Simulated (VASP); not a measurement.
# Mg11Zn5Si16P32 (P1) in VASP: a series of runs

Runs on Mg11Zn5Si16P32. Level: PBEsol. Tasks: single point.

All numbers are computed with VASP 6.6.1; they aren't measurements. Logs are shortened: lines on timing, memory, paths and dates and some standing lists are left out, and cuts for length are marked.

## (1) The cell of the first run

The typed cell holds 64 atoms: a = 11.230 Å, b = 11.230 Å, c = 10.195 Å, α = 90.00°, β = 90.00°, γ = 90.00°.

## (2) Single point, PBEsol

INCAR

```
  PREC = Accurate
  ENCUT = 500
  EDIFF = 1E-6
  ISMEAR = -1
  SIGMA = 0.05
  LREAL = Auto
  LASPH = True
  NELM = 120
  ALGO = Normal
  ISIF = 2
  LWAVE = False
  LCHARG = True
  GGA = PS
  LELF = True
  LVHAR = True
  NBANDS = 191
  ISYM = -1
  GGA_COMPAT = False
```

KPOINTS

```
explicit points
1
Reciprocal
  0.25000000   0.25000000   0.25000000 1
```

POSCAR

```
Mg11Zn5Si16P32
1.0
   11.2299090000     -0.0000640000     -0.0000140000
   -0.0000640000     11.2299090000     -0.0000140000
   -0.0000120000     -0.0000120000     10.1947370000
Mg Zn Si P
11 5 16 32
Direct
    0.0041510000      0.9978110000      0.9993420000
    0.9984630000      0.5034200000      0.0006900000
    0.4997430000      0.9952080000      0.0000620000
    0.5012880000      0.5008560000      0.0008390000
    0.0020140000      0.2504730000      0.2509450000
    0.4996050000      0.2510130000      0.2473060000
    0.2527150000      0.0007560000      0.7464000000
    0.2483910000      0.4959370000      0.7518090000
    0.7502720000      0.5008340000      0.7525020000
    0.7487420000      0.2507110000      0.5009680000
    0.7520370000      0.7504010000      0.4978080000
    0.0011580000      0.7508110000      0.2518110000
    0.4996070000      0.7502730000      0.2471790000
    0.7529320000      0.9957500000      0.7549440000
    0.2467770000      0.2469500000      0.5007820000
    0.2541930000      0.7505880000      0.5021720000
    0.9990850000      0.9973620000      0.5032610000
    0.9981370000      0.5005130000      0.5021380000
    0.5015660000      0.9966930000      0.4991580000
    0.5004470000      0.5009340000      0.4995420000
    0.2511120000      0.9994570000      0.2477380000
    0.2516550000      0.4985510000      0.2489970000
    0.7487290000      0.9972770000      0.2464180000
    0.7499550000      0.4995030000      0.2505410000
    0.2492850000      0.2459930000      0.0012140000
    0.2502150000      0.7496470000      0.0002160000
    0.7519490000      0.2522530000      0.9995540000
    0.7466310000      0.7503830000      0.9983330000
    0.9978090000      0.2499000000      0.7506260000
    0.9994800000      0.7515080000      0.7463830000
    0.5007660000      0.2499950000      0.7510440000
    0.4992320000      0.7525810000      0.7495730000
    0.1414120000      0.1259320000      0.1236520000
    0.1421310000      0.6225050000      0.1270110000
    0.6385370000      0.1260430000      0.1248430000
    0.6397830000      0.6233920000      0.1237970000
    0.1099900000      0.1282520000      0.6262070000
    0.1097130000      0.6278440000      0.6283140000
    0.6088680000      0.1270890000      0.6228640000
    0.6098300000      0.6250890000      0.6235360000
    0.3599160000      0.3734570000      0.1254900000
    0.3585680000      0.8731550000      0.1242640000
    0.8590620000      0.3721330000      0.1245810000
    0.8587120000      0.8749760000      0.1247460000
    0.3736080000      0.1092990000      0.3710740000
    0.3727890000      0.6086450000      0.3762230000
    0.8748780000      0.1054590000      0.3711520000
    0.8761810000      0.6059550000      0.3726250000
    0.1232840000      0.3899310000      0.3781700000
    0.1280730000      0.8901550000      0.3738660000
    0.6228140000      0.3909120000      0.3728900000
    0.6245460000      0.8912010000      0.3785210000
    0.1285890000      0.3578230000      0.8723080000
    0.1253040000      0.8581700000      0.8729580000
    0.6231150000      0.3576890000      0.8733850000
    0.6249350000      0.8571140000      0.8743270000
    0.3916950000      0.3766780000      0.6255480000
    0.3925220000      0.8742010000      0.6279470000
    0.8908360000      0.3754930000      0.6247100000
    0.8930430000      0.8721350000      0.6259610000
    0.3745910000      0.1418960000      0.8724340000
    0.3721120000      0.6430660000      0.8745600000
    0.8764470000      0.1430810000      0.8755270000
    0.8778970000      0.6413360000      0.8746560000
```

Potentials or basis: VASP PAW PBE potentials, release 64 (Mg, Zn, Si, P).

Run with:

```sh
$ cat potpaw_PBE.64/Mg/POTCAR potpaw_PBE.64/Zn/POTCAR potpaw_PBE.64/Si/POTCAR potpaw_PBE.64/P/POTCAR > POTCAR
$ mpirun -np 1 vasp_std > vasp.out
```

OUTCAR:

```text
PREC = Accurate
   ENCUT = 500
   EDIFF = 1E-6
   ISMEAR = -1
   LREAL = Auto
   LASPH = True
   NELM = 120
   ISIF = 2
   GGA = PS
   ISYM = -1

 ion  position               nearest neighbor table
   1  0.004  0.998  0.999-  54 2.44  33 2.46  44 2.49  63 2.51
   2  0.998  0.503  0.001-  64 2.43  34 2.46  43 2.49  53 2.55
   3  0.500  0.995  0.000-  42 2.45  56 2.45  35 2.49  61 2.53
   4  0.501  0.501  0.001-  36 2.43  55 2.48  41 2.49  62 2.51
   5  0.002  0.250  0.251-  49 2.45  33 2.47  43 2.47  47 2.49
   6  0.500  0.251  0.247-  41 2.43  35 2.44  51 2.45  45 2.48
[... 56 lines left out ...]
  63  0.876  0.143  0.876-  29 2.22  27 2.25  14 2.48   1 2.51
  64  0.878  0.641  0.875-  30 2.26  28 2.29   2 2.43   9 2.47

IMPORTANT INFORMATION: All symmetrisations will be switched off!
NOSYMM: (Re-)initialisation of all symmetry stuff for point group C_1.

----------------------------------------------------------------------------------------

                                     Primitive cell

  volume of cell :    1285.6670

  direct lattice vectors                    reciprocal lattice vectors
    11.229909000 -0.000064000 -0.000014000     0.089047917  0.000000507  0.000000105
    -0.000064000 11.229909000 -0.000014000     0.000000507  0.089047917  0.000000105
    -0.000012000 -0.000012000 10.194737000     0.000000122  0.000000122  0.098089828

  length of vectors
    11.229909000 11.229909000 10.194737000     0.089047917  0.089047917  0.098089828

  position of ions in fractional coordinates (direct lattice)
     0.004151000  0.997811000  0.999342000
     0.998463000  0.503420000  0.000690000
     0.499743000  0.995208000  0.000062000
     0.501288000  0.500856000  0.000839000
     0.002014000  0.250473000  0.250945000
     0.499605000  0.251013000  0.247306000
[... 56 lines left out ...]
     0.876447000  0.143081000  0.875527000
     0.877897000  0.641336000  0.874656000

  ion indices of the primitive-cell ions
   primitive index   ion index
                 1           1
                 2           2
                 3           3
                 4           4
                 5           5
                 6           6
[... 56 lines left out ...]
                63          63
                64          64

----------------------------------------------------------------------------------------

 KPOINTS: explicit points

Read explicit list of k-points.

 Found      1 k-points:

 Following reciprocal coordinates:
            Coordinates               Weight
  0.250000  0.250000  0.250000      1.000000
   k-points           NKPTS =      1   k-points in BZ     NKDIM =      1   number of bands    NBANDS=    191
   number of dos      NEDOS =    301   number of ions     NIONS =     64
   total plane-waves  NPLWV = 564480
   dimension x,y,z NGX =    84 NGY =   84 NGZ =   80
   dimension x,y,z NGXF=   168 NGYF=  168 NGZF=  160
   ions per type =              11   5  16  32
   NGX,Y,Z   is equivalent  to a cutoff of  12.44, 12.44, 13.05 a.u.
   NGXF,Y,Z  is equivalent  to a cutoff of  24.87, 24.87, 26.09 a.u.
 SYSTEM =  unknown system
   PREC   = accura    normal or accurate (medium, high low for compatibility)
   ISTART =      0    job   : 0-new  1-cont  2-samecut
   ICHARG =      2    charge: 1-file 2-atom 10-const
   ISPIN  =      1    spin polarized calculation?
   LNONCOLLINEAR =      F non collinear calculations
   LSORBIT =      F    spin-orbit coupling
   LASPH  =      T    aspherical Exc in radial PAW
   ENCUT  =  500.0 eV  36.75 Ry    6.06 a.u.  20.47 20.47 18.59*2*pi/ulx,y,z
   NELM   =    120;   NELMIN=  2; NELMDL= -5     # of ELM steps
   EDIFF  = 0.1E-05   stopping-criterion for ELM
   LREAL  =      T    real-space projection
   EDIFFG = 0.1E-04   stopping-criterion for IOM
   NSW    =      0    number of steps for IOM
   IBRION =     -1    ionic relax: 0-MD 1-quasi-New 2-CG
   NFREE  =      0    steps in history (QN), initial steepest desc. (CG)
   ISIF   =      2    stress and relaxation
   ISYM   =     -1    0-nonsym 1-usesym 2-fastsym
   POTIM  = 0.5000    time-step for ionic-motion
   TEBEG  =    0.0;   TEEND  =   0.0 temperature during run
   PSTRESS=    0.0 pullay stress
   NELECT =     306.0000    total number of electrons
   NUPDOWN=      -1.0000    fix difference up-down
   EMIN   =  10.00;   EMAX   =-10.00  energy-range for DOS
   EFERMI =   0.00;   METHOD = LEGACY
   ISMEAR =    -1;   SIGMA  =   0.05  broadening in eV -4-tet -1-fermi 0-gaus
   EFERMI_NEDOS =   21; number of points for ismear=-14 and -15
   IALGO  =     38    algorithm
   IMIX   =      4    mixing-type and parameters
     AMIX     =   0.40;   BMIX     =  1.00
     AMIX_MAG =   1.60;   BMIX_MAG =  1.00
  volume/ion in A,a.u.               =      20.09       135.56
  Fermi-wavevector in a.u.,A,eV,Ry     =   1.014548  1.917217 14.004573  1.029307
  Thomas-Fermi vector in A             =   2.147782
   LORBIT       =      0    0 simple, 1 ext, 2 COOP (PROOUT), +10 PAW based schemes
   GGA     = PS    functional components
   LHFCALC =     F    Hartree Fock is set to
   AEXX    =    0.0000 exact exchange contribution
   IVDW    =     0    specifies the selected vdW correction
   LEPSILON=     F    determine dielectric tensor
   LRPA    =     F    only Hartree local field effects (RPA)
 non-spin polarized calculation
  energy-cutoff  :      500.00
  volume of cell :     1285.67
 maximum number of plane-waves:     32652
 NGX is ok and might be reduce to    84
   NGX = 41   NGY = 41   NGZ = 37

 number of electron     306.0000026 magnetization

 Free energy of the ion-electron system (eV)
  ---------------------------------------------------
  ext. energy  EPLUGINS =         0.00000000
  ---------------------------------------------------
  free energy    TOTEN  =      -325.66879087 eV

  energy without entropy =     -325.66879080  energy(sigma->0) =     -325.66879083

 E-fermi :   4.8466     XC(G=0):  -9.4675

 val. band max:        3.9494489735   @ k =   0.2500   0.2500   0.2500
 cond. band min:       5.7389896044   @ k =   0.2500   0.2500   0.2500
 fundamental gap:      1.7895406309
 Fermi energy:         4.8466071758

 k-point     1 :       0.2500    0.2500    0.2500
  band No.  band energies     occupation
      1      -8.2791      2.00000
      2      -7.9606      2.00000
      3      -7.9444      2.00000
      4      -7.7952      2.00000
      5      -7.6679      2.00000
      6      -7.6507      2.00000
[... 157 lines left out ...]
    164       6.6328      0.00000
    165       6.6718      0.00000
 [bands above 165 left out]

------------------------ aborting loop because EDIFF is reached ----------------------------------------

  FORCE on cell =-STRESS in cart. coord.  units (eV):
  Direction    XX          YY          ZZ          XY          YZ          ZX
  --------------------------------------------------------------------------------------
  -------------------------------------------------------------------------------------
  Total        0.6474224      1.2171187      5.2383792     -3.1322751     -3.9813098     -4.3962738
  in kB        0.8068073      1.5167535      6.5279831     -3.9033903     -4.9614435     -5.4785649
  external PRESSURE =       2.9505146 kB  Pullay stress =       0.0000000 kB

 VOLUME and BASIS-vectors are now :
 -----------------------------------------------------------------------------
  energy-cutoff  :      500.00
  volume of cell :     1285.67
      direct lattice vectors                 reciprocal lattice vectors
    11.229909000 -0.000064000 -0.000014000     0.089047917  0.000000507  0.000000105
    -0.000064000 11.229909000 -0.000014000     0.000000507  0.089047917  0.000000105
    -0.000012000 -0.000012000 10.194737000     0.000000122  0.000000122  0.098089828

 POSITION                                       TOTAL-FORCE (eV/Angst)
 -----------------------------------------------------------------------------------
      0.04654     11.20531     10.18801        -0.313348      0.058234     -0.035329
     11.21262      5.65330      0.00701         0.264111     -0.469672     -0.027711
      5.61200     11.17606      0.00061        -0.047898      0.399038     -0.126751
      5.62939      5.62454      0.00854        -0.386088     -0.093144     -0.234239
      0.02260      2.81279      2.55831        -0.133293     -0.180088      0.053056
      5.61050      2.81882      2.52121        -0.068005     -0.149081      0.179591
[... 56 lines left out ...]
      9.84240      1.60672      8.92575        -0.594611     -0.539586     -0.152460
      9.85865      7.20208      8.91687        -0.449798      0.899358      0.011370
 -----------------------------------------------------------------------------------
    total drift:                               -0.008560      0.013143     -0.006380

  FREE ENERGIE OF THE ION-ELECTRON SYSTEM (eV)
  ---------------------------------------------------
  free  energy   TOTEN  =      -325.6687908696 eV

  energy  without entropy=     -325.6687907990  energy(sigma->0) =     -325.66879083
```

Wall time 6.3 min (1 thread of Intel Xeon Platinum 8559C (Emerald Rapids), shared host); peak memory 1.1 GiB.

What came out:

```
Free energy            : -325.6688 eV
Pressure               : 0.3 GPa
Largest force          : 1.179 eV/Å
Band gap on the k mesh : 1.79 eV
```

Forces on the atoms (eV/Å):
```
Mg  -0.313  0.058 -0.035
Mg   0.264 -0.470 -0.028
Mg  -0.048  0.399 -0.127
Mg  -0.386 -0.093 -0.234
Mg  -0.133 -0.180  0.053
Mg  -0.068 -0.149  0.180
Mg  -0.324 -0.037  0.146
Mg   0.193  0.427 -0.247
Mg  -0.079 -0.038 -0.079
Mg   0.227 -0.130 -0.307
Mg  -0.063 -0.216 -0.024
Zn   0.065 -0.056 -0.038
Zn  -0.016 -0.085  0.250
Zn  -0.106  0.284 -0.191
Zn   0.242  0.229 -0.069
Zn  -0.185 -0.029 -0.066
Si   0.454  0.564 -0.541
Si   0.573  0.186  0.020
Si  -0.520  0.748  0.168
Si  -0.016  0.002 -0.005
Si  -0.134  0.139  0.013
Si  -0.219 -0.179  0.414
Si  -0.202  0.422  0.285
Si  -0.025 -0.173 -0.257
Si   0.390  0.644 -0.392
Si  -0.364 -0.045  0.032
Si  -0.607 -0.414 -0.099
Si   0.803 -0.323  0.218
Si   0.507  0.424 -0.171
Si   0.381 -0.296  0.816
Si  -0.273 -0.028 -0.350
Si   0.200 -0.869 -0.016
P    0.418 -0.419  0.331
P   -0.137  0.795  0.180
P    0.996 -0.183 -0.239
P    0.155  0.680  0.525
P   -0.318 -0.092 -0.474
P    0.073  0.005 -0.831
P    0.004 -1.026  0.580
P   -0.641  0.173  0.203
P   -0.761  0.069 -0.317
P    0.080 -0.463  0.426
P   -0.427  0.498  0.201
P    0.008 -0.814  0.087
P   -0.191 -0.157  0.835
P    0.200  0.777 -0.101
P    0.007 -0.485  0.336
P    0.424  0.426 -0.261
P    0.804  0.209  0.201
P   -0.300 -0.750  0.373
P    0.175  0.692  0.121
P   -0.187 -0.373 -1.015
P   -0.710 -0.755  0.534
P    0.172 -0.468 -0.033
P    0.363 -0.300  0.292
P    0.436  0.431 -0.472
P    0.004 -0.751 -0.433
P   -0.162 -0.174 -0.824
P    0.374 -0.019  0.166
P   -0.648  0.893  0.185
P    0.165  0.225  0.357
P    0.453  0.281 -0.108
P   -0.595 -0.540 -0.152
P   -0.450  0.899  0.011
```

Caveat: the PAW data sets were made with another functional, which shifts forces and pressure a little; a shifted mesh leaves out Γ, where band edges can lie. A k mesh can miss the band edges.

(Part 1 of 2 ends here.)
